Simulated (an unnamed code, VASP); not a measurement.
# One calculation of NaHF2, two programs

```xyz
4
Lattice="1.6973 0.9799 4.5708 -1.6973 0.9799 4.5708 0.0000 -1.9599 4.5708" Properties=species:S:1:pos:R:3 pbc="T T T"
Na    0.0000    0.0000    0.0000
H     0.0000    0.0000    6.9700
F     0.0000    0.0000    7.8796
F     0.0000    0.0000    5.7192
```

Change from the starting cell: shortest bond scaled by 0.8, LAPW.

Alike in both runs: task single point; functional LDA; k mesh 7 × 7 × 7; occupations fermi-dirac, width 0.03 eV; no spin polarisation.

|  | VASP | unnamed code |
| --- | --- | --- |
| version | VASP 6.6.1 | unnamed code |
| potentials or method | VASP PAW LDA potentials, release 64 (Na_pv, H, F), cutoff 520 eV | all-electron LAPW, scalar-relativistic |

```csv
,VASP,unnamed code,unnamed code less VASP
gap on the k mesh at the Fermi level (eV),6.24,6.25,+0.007
pressure (GPa),6.8,6.5,-0.22
"traceless stress, the component that is largest in VASP (GPa)",18.32,17.21,-1.117
rms of the force components (eV/Å),2.765,2.584,-0.1811
```

LDA's correlation is that of Perdew and Zunger in VASP and of Perdew and Wang (1992) in the unnamed code. Atom by atom the forces differ by 0.185 eV/Å (rms over components). The unnamed code ran all-electron here, and VASP with PAW potentials.

Cost of the runs:

- unnamed code: 28 s of wall time on 1 thread of an AMD EPYC 9R45 (Zen 5), started by `dft run input.yaml --threads 1 --pin off --max-ram 3072MiB --backend cpu --events-out ev --progress --plain --runs-dir out`.

Each time is that of a single run on a host shared with other jobs, which can slow it. A time includes anything else that the run computed. The unnamed code was a development build.
